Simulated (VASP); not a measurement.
# CuS (Fm-3m) in VASP: further runs

CuS is run at these levels: LDA; tasks: single point, relaxation of cell and atoms.

All numbers are computed with VASP 6.6.1; they aren't measurements. Logs are shortened: lines on timing, memory, paths and dates and some standing lists are left out, and cuts for length are marked.

**1. The cell of the first run**

It takes space group Fm-3m (No. 225, cubic). The conventional cell has a = 4.576 Å, b = 4.576 Å, c = 4.576 Å, α = 90.00°, β = 90.00°, γ = 90.00°. Within 3.0 Å of Cu (site symmetry m-3m) lie 6 S at 2.29 Å. Within 3.0 Å of S (site symmetry m-3m) lie 6 Cu at 2.29 Å.

**2. Single point, LDA**

Contents of INCAR:

```
PREC = Accurate ; ENCUT = 600
EDIFF = 1E-6 ; ISMEAR = 0
SIGMA = 0.1 ; LREAL = False
LASPH = True ; NELM = 120
ALGO = Normal ; ISIF = 2
LWAVE = False ; LCHARG = False
GGA = CA ; NBANDS = 16
GGA_COMPAT = False
```

Contents of KPOINTS:

```
regular mesh
0
Gamma
  7 7 7
```

Contents of POSCAR:

```
CuS
1.0
    3.2355091689      0.0000000000      0.0000000000
    1.6177545844      2.8020331344      0.0000000000
    1.6177545844      0.9340110448      2.6417821740
Cu S
1 1
Direct
    0.0000000000      0.0000000000      0.0000000000
    0.5000000000      0.5000000000      0.5000000000
```

Potentials or basis: VASP PAW LDA potentials, release 64 (Cu, S).

Launch:

```console
> cat potpaw_LDA.64/Cu/POTCAR potpaw_LDA.64/S/POTCAR > POTCAR
> mpirun -np 1 vasp_std > vasp.out
```

OUTCAR:

```text
PREC = Accurate
   ENCUT = 600
   EDIFF = 1E-6
   ISMEAR = 0
   LREAL = False
   LASPH = True
   NELM = 120
   ISIF = 2
   GGA = CA

 ion  position               nearest neighbor table
   1  0.000  0.000  0.000-   2 2.29   2 2.29   2 2.29   2 2.29   2 2.29   2 2.29
   2  0.500  0.500  0.500-   1 2.29   1 2.29   1 2.29   1 2.29   1 2.29   1 2.29

  LATTYP: Found a face centered cubic cell.
 ALAT       =     4.5757009478

  Lattice vectors:

 A1 = (   3.2355091689,   0.0000000000,   0.0000000000)
 A2 = (   1.6177545844,   2.8020331344,   0.0000000000)
 A3 = (   1.6177545844,   0.9340110448,   2.6417821740)

Analysis of symmetry for initial positions (statically):
=====================================================================
 Subroutine PRICEL returns:
 Original cell was already a primitive cell.

 Routine SETGRP: Setting up the symmetry group for a
 face centered cubic supercell.

 Subroutine GETGRP returns: Found 48 space group operations
 (whereof 48 operations were pure point group operations)
 out of a pool of 48 trial point group operations.

The static configuration has the point symmetry O_h .

Analysis of symmetry for dynamics (positions and initial velocities):
=====================================================================
 Subroutine PRICEL returns:
 Original cell was already a primitive cell.

 Routine SETGRP: Setting up the symmetry group for a
 face centered cubic supercell.

 Subroutine GETGRP returns: Found 48 space group operations
 (whereof 48 operations were pure point group operations)
 out of a pool of 48 trial point group operations.

The dynamic configuration has the point symmetry O_h .

 Subroutine INISYM returns: Found 48 space group operations
 (whereof 48 operations are pure point group operations),
 and found     1 'primitive' translations

----------------------------------------------------------------------------------------

                                     Primitive cell

  volume of cell :      23.9504

  direct lattice vectors                    reciprocal lattice vectors
     3.235509169  0.000000000  0.000000000     0.309070365 -0.178441858 -0.126177448
     1.617754584  2.802033134  0.000000000     0.000000000  0.356883717 -0.126177448
     1.617754584  0.934011045  2.641782174     0.000000000  0.000000000  0.378532345

  length of vectors
     3.235509169  3.235509169  3.235509169     0.378532345  0.378532345  0.378532345

  position of ions in fractional coordinates (direct lattice)
     0.000000000  0.000000000  0.000000000
     0.500000000  0.500000000  0.500000000

  ion indices of the primitive-cell ions
   primitive index   ion index
                 1           1
                 2           2

----------------------------------------------------------------------------------------

 KPOINTS: regular mesh

Automatic generation of k-mesh.
 Grid dimensions read from file:
 generate k-points for:    7    7    7

 Generating k-lattice:

  Cartesian coordinates                     Fractional coordinates (reciprocal lattice)
     0.044152909 -0.025491694 -0.018025350     0.142857143  0.000000000 -0.000000000
     0.000000000  0.050983388 -0.018025350     0.000000000  0.142857143 -0.000000000
     0.000000000  0.000000000  0.054076049     0.000000000  0.000000000  0.142857143

  Length of vectors
     0.054076049  0.054076049  0.054076049

  Shift w.r.t. Gamma in fractional coordinates (k-lattice)
     0.000000000  0.000000000  0.000000000

 Subroutine IBZKPT returns following result:
 ===========================================

 Found     20 irreducible k-points:

 Following reciprocal coordinates:
            Coordinates               Weight
  0.000000  0.000000  0.000000      1.000000
  0.142857  0.000000  0.000000      8.000000
  0.285714  0.000000  0.000000      8.000000
  0.428571 -0.000000  0.000000      8.000000
  0.142857  0.142857  0.000000      6.000000
  0.285714  0.142857  0.000000     24.000000
[... 12 lines left out ...]
 -0.428571  0.428571  0.142857     24.000000
 -0.285714  0.428571  0.142857     24.000000
   k-points           NKPTS =     20   k-points in BZ     NKDIM =     20   number of bands    NBANDS=     16
   number of dos      NEDOS =    301   number of ions     NIONS =      2
   total plane-waves  NPLWV =  21952
   dimension x,y,z NGX =    28 NGY =   28 NGZ =   28
   dimension x,y,z NGXF=    56 NGYF=   56 NGZF=   56
   ions per type =               1   1
   NGX,Y,Z   is equivalent  to a cutoff of  14.39, 14.39, 14.39 a.u.
   NGXF,Y,Z  is equivalent  to a cutoff of  28.77, 28.77, 28.77 a.u.
 SYSTEM =  unknown system
   PREC   = accura    normal or accurate (medium, high low for compatibility)
   ISTART =      0    job   : 0-new  1-cont  2-samecut
   ICHARG =      2    charge: 1-file 2-atom 10-const
   ISPIN  =      1    spin polarized calculation?
   LNONCOLLINEAR =      F non collinear calculations
   LSORBIT =      F    spin-orbit coupling
   LASPH  =      T    aspherical Exc in radial PAW
   ENCUT  =  600.0 eV  44.10 Ry    6.64 a.u.   6.46  6.46  6.46*2*pi/ulx,y,z
   NELM   =    120;   NELMIN=  2; NELMDL= -5     # of ELM steps
   EDIFF  = 0.1E-05   stopping-criterion for ELM
   LREAL  =      F    real-space projection
   EDIFFG = 0.1E-04   stopping-criterion for IOM
   NSW    =      0    number of steps for IOM
   IBRION =     -1    ionic relax: 0-MD 1-quasi-New 2-CG
   NFREE  =      0    steps in history (QN), initial steepest desc. (CG)
   ISIF   =      2    stress and relaxation
   ISYM   =      2    0-nonsym 1-usesym 2-fastsym
   POTIM  = 0.5000    time-step for ionic-motion
   TEBEG  =    0.0;   TEEND  =   0.0 temperature during run
   PSTRESS=    0.0 pullay stress
   NELECT =      17.0000    total number of electrons
   NUPDOWN=      -1.0000    fix difference up-down
   EMIN   =  10.00;   EMAX   =-10.00  energy-range for DOS
   EFERMI =   0.00;   METHOD = LEGACY
   ISMEAR =     0;   SIGMA  =   0.10  broadening in eV -4-tet -1-fermi 0-gaus
   EFERMI_NEDOS =   21; number of points for ismear=-14 and -15
   IALGO  =     38    algorithm
   IMIX   =      4    mixing-type and parameters
     AMIX     =   0.40;   BMIX     =  1.00
     AMIX_MAG =   1.60;   BMIX_MAG =  1.00
  volume/ion in A,a.u.               =      11.98        80.81
  Fermi-wavevector in a.u.,A,eV,Ry     =   1.460338  2.759639 29.015624  2.132588
  Thomas-Fermi vector in A             =   2.576800
   LORBIT       =      0    0 simple, 1 ext, 2 COOP (PROOUT), +10 PAW based schemes
   GGA     = CA    functional components
   LHFCALC =     F    Hartree Fock is set to
   AEXX    =    0.0000 exact exchange contribution
   IVDW    =     0    specifies the selected vdW correction
   LEPSILON=     F    determine dielectric tensor
   LRPA    =     F    only Hartree local field effects (RPA)
 non-spin polarized calculation
 Gauss-broadening in eV      SIGMA  =   0.10
  energy-cutoff  :      600.00
  volume of cell :       23.95
 maximum number of plane-waves:       821
 NGX is ok and might be reduce to    28

 number of electron      17.0000002 magnetization

 Free energy of the ion-electron system (eV)
  ---------------------------------------------------
  ext. energy  EPLUGINS =         0.00000000
  ---------------------------------------------------
  free energy    TOTEN  =        -9.55508075 eV

  energy without entropy =       -9.55223180  energy(sigma->0) =       -9.55365628

 E-fermi :   9.5770     XC(G=0): -12.7127

 val. band max:        9.3688776534   @ k =   0.4286   0.1429   0.0000
 cond. band min:       9.6409948154   @ k =   0.2857   0.1429   0.0000
 fundamental gap:      0.2721171620
 Fermi energy:         9.5770488083

 k-point     1 :       0.0000    0.0000    0.0000
  band No.  band energies     occupation
      1      -6.9528      2.00000
      2       5.5767      2.00000
      3       5.5767      2.00000
      4       5.6270      2.00000
      5       5.6270      2.00000
      6       5.6270      2.00000
[... 8 lines left out ...]
     15      23.4442      0.00000
     16      23.4442      0.00000

 k-point     2 :       0.1429    0.0000    0.0000
  band No.  band energies     occupation
      1      -6.6077      2.00000
      2       5.1494      2.00000
      3       5.1626      2.00000
      4       5.1626      2.00000
      5       5.7329      2.00000
      6       5.7329      2.00000
[... 8 lines left out ...]
     15      21.3828      0.00000
     16      23.6727      0.00000

 k-point     3 :       0.2857    0.0000    0.0000
  band No.  band energies     occupation
      1      -5.6485      2.00000
      2       3.1379      2.00000
      3       4.4817      2.00000
      4       4.4817      2.00000
      5       6.0017      2.00000
      6       6.0017      2.00000
[... 8 lines left out ...]
     15      22.2128      0.00000
     16      23.4071      0.00000

 k-point     4 :       0.4286   -0.0000    0.0000
  band No.  band energies     occupation
      1      -4.4913      2.00000
      2       1.0450      2.00000
      3       4.0627      2.00000
      4       4.0627      2.00000
      5       6.2340      2.00000
      6       6.2340      2.00000
[... 8 lines left out ...]
     15      24.2577      0.00000
     16      24.7666      0.00000

 k-point     5 :       0.1429    0.1429    0.0000
  band No.  band energies     occupation
      1      -6.4983      2.00000
      2       4.5895      2.00000
      3       5.4918      2.00000
      4       5.5209      2.00000
      5       5.5209      2.00000
      6       5.6339      2.00000
[... 8 lines left out ...]
     15      23.7929      0.00000
     16      25.3695      0.00000

 k-point     6 :       0.2857    0.1429    0.0000
  band No.  band energies     occupation
      1      -5.7592      2.00000
      2       3.5337      2.00000
      3       4.7020      2.00000
      4       4.9478      2.00000
      5       5.7505      2.00000
      6       5.9730      2.00000
[... 8 lines left out ...]
     15      23.7264      0.00000
     16      25.6698      0.00000

 k-point     7 :       0.4286    0.1429    0.0000
  band No.  band energies     occupation
      1      -4.6519      2.00000
      2       1.8225      2.00000
      3       3.9524      2.00000
      4       4.3376      2.00000
      5       6.0456      2.00000
      6       6.2489      2.00000
[... 8 lines left out ...]
     15      25.0415      0.00000
     16      26.2117      0.00000

 k-point     8 :      -0.4286    0.1429   -0.0000
  band No.  band energies     occupation
      1      -4.1469      2.00000
      2       1.0580      2.00000
      3       3.8251      2.00000
      4       4.0683      2.00000
      5       6.2529      2.00000
      6       6.2550      2.00000
[... 8 lines left out ...]
     15      24.6201      0.00000
     16      27.2420      0.00000

 k-point     9 :      -0.2857    0.1429   -0.0000
  band No.  band energies     occupation
      1      -5.0163      2.00000
      2       2.3948      2.00000
      3       4.1962      2.00000
      4       4.2066      2.00000
      5       6.0429      2.00000
      6       6.1842      2.00000
[... 8 lines left out ...]
     15      25.3420      0.00000
     16      26.2293      0.00000
[... 96 lines left out ...]
 k-point    15 :       0.4286    0.4286    0.0000
  band No.  band energies     occupation
      1      -4.1056      2.00000
      2       2.1861      2.00000
      3       4.9447      2.00000
      4       5.7555      2.00000
      5       5.7555      2.00000
      6       5.8669      2.00000
[... 8 lines left out ...]
     15      26.1403      0.00000
     16      28.3677      0.00000

 k-point    16 :      -0.4286    0.4286    0.0000
  band No.  band energies     occupation
      1      -3.8249      2.00000
      2       2.2726      2.00000
      3       4.0303      2.00000
      4       4.9731      2.00000
      5       5.8546      2.00000
      6       6.4135      2.00000
[... 8 lines left out ...]
     15      25.7891      0.00000
     16      28.7704      0.00000

 k-point    17 :       0.4286    0.2857    0.1429
  band No.  band energies     occupation
      1      -4.9508      2.00000
      2       2.6829      2.00000
      3       4.3310      2.00000
      4       4.4234      2.00000
      5       5.9407      2.00000
      6       6.1814      2.00000
[... 8 lines left out ...]
     15      26.4753      0.00000
     16      28.3920      0.00000

 k-point    18 :      -0.4286    0.2857    0.1429
  band No.  band energies     occupation
      1      -4.0720      2.00000
      2       1.8484      2.00000
      3       3.5954      2.00000
      4       4.1482      2.00000
      5       6.1714      2.00000
      6       6.3168      2.00000
[... 8 lines left out ...]
     15      26.6523      0.00000
     16      28.2893      0.00000

 k-point    19 :      -0.4286    0.4286    0.1429
  band No.  band energies     occupation
      1      -3.9172      2.00000
      2       2.3378      2.00000
      3       3.9925      2.00000
      4       4.2581      2.00000
      5       6.1939      2.00000
      6       6.4157      2.00000
[... 8 lines left out ...]
     15      27.7528      0.00000
     16      28.6682      0.00000

 k-point    20 :      -0.2857    0.4286    0.1429
  band No.  band energies     occupation
      1      -3.7149      2.00000
      2       2.7224      2.00000
      3       2.8880      2.00000
      4       4.0358      2.00000
      5       6.3004      2.00000
      6       6.3589      2.00000
[... 8 lines left out ...]
     15      26.2798      0.00000
     16      29.5747      0.00000

------------------------ aborting loop because EDIFF is reached ----------------------------------------

  FORCE on cell =-STRESS in cart. coord.  units (eV):
  Direction    XX          YY          ZZ          XY          YZ          ZX
  --------------------------------------------------------------------------------------
  -------------------------------------------------------------------------------------
  Total        3.0454258      3.0454258      3.0454258     -0.0000000      0.0000000     -0.0000000
  in kB      203.7256438    203.7256438    203.7256438     -0.0000000      0.0000000     -0.0000000
  external PRESSURE =     203.7256438 kB  Pullay stress =       0.0000000 kB

 VOLUME and BASIS-vectors are now :
 -----------------------------------------------------------------------------
  energy-cutoff  :      600.00
  volume of cell :       23.95
      direct lattice vectors                 reciprocal lattice vectors
     3.235509169  0.000000000  0.000000000     0.309070365 -0.178441858 -0.126177448
     1.617754584  2.802033134  0.000000000     0.000000000  0.356883717 -0.126177448
     1.617754584  0.934011045  2.641782174     0.000000000  0.000000000  0.378532345

 POSITION                                       TOTAL-FORCE (eV/Angst)
 -----------------------------------------------------------------------------------
      0.00000      0.00000      0.00000        -0.000000     -0.000000      0.000000
      3.23551      1.86802      1.32089         0.000000      0.000000      0.000000
 -----------------------------------------------------------------------------------
    total drift:                                0.000000     -0.000000     -0.000000

  FREE ENERGIE OF THE ION-ELECTRON SYSTEM (eV)
  ---------------------------------------------------
  free  energy   TOTEN  =        -9.5550807527 eV

  energy  without entropy=       -9.5522317977  energy(sigma->0) =       -9.55365628
```

Wall time 9.7 s (1 thread of Intel Xeon 8481C, shared host); peak memory 0.14 GiB.

Results:

```
Free energy            : -9.5551 eV
Pressure               : 20.4 GPa
Band gap on the k mesh : zero (an odd number of electrons rules out a gap without spin polarisation)
```

Caveat: the cell stands under pressure; an odd number of electrons without spin polarisation forces a metal; a magnetic or distorted state may lie lower.

**3. Single point, LDA**

This run uses another cell than the first one, of 12.96 Å³/atom.

Contents of INCAR:

```
SYSTEM = CuS
ALGO = Normal
EDIFF = 1E-6
ENCUT = 600
GGA_COMPAT = .False.
ISIF = 2
ISMEAR = 0
LASPH = .True.
LCHARG = .False.
LREAL = .False.
LWAVE = .False.
NBANDS = 16
NELM = 120
PREC = Accurate
SIGMA = 0.1
```

Contents of KPOINTS:

```
k-points
0
Gamma
  7 7 7
  0 0 0
```

Contents of POSCAR:

```
CuS
1.0
    3.3216376503      0.0000000000      0.0000000000
    1.6608188252      2.8766225873      0.0000000000
    1.6608188252      0.9588741958      2.7121057846
Cu S
1 1
Direct
    0.0000000000      0.0000000000      0.0000000000
    0.5000000000      0.5000000000      0.5000000000
```

Potentials or basis: VASP PAW LDA potentials, release 64 (Cu, S).

Launch:

```console
> cat potpaw_LDA.64/Cu/POTCAR potpaw_LDA.64/S/POTCAR > POTCAR
> mpirun -np 1 vasp_std > vasp.out
```

It took 7.7 s on 1 thread of Intel Xeon 8481C, shared host; peak memory 0.14 GiB.

It converged, with:

```
Free energy            : -9.7062 eV
Pressure               : 5.4 GPa
Band gap on the k mesh : zero (an odd number of electrons rules out a gap without spin polarisation)
```

Levels at points of the mesh, in eV from the Fermi level:
```
           k point  band 5  band 6  band 7  band 8  band 9  band 10  band 11  band 12  band 13  band 14
(0.00, 0.00, 0.00)   -3.47   -3.47   -0.82   -0.82   -0.82     4.77     9.84     9.84     9.84    12.97
```

Caveat: the cell stands under pressure; an odd number of electrons without spin polarisation forces a metal; a magnetic or distorted state may lie lower.

(Part 1 of 2 ends here.)

The gap in the log of VASP goes by the Fermi energy; the results here count the filled bands.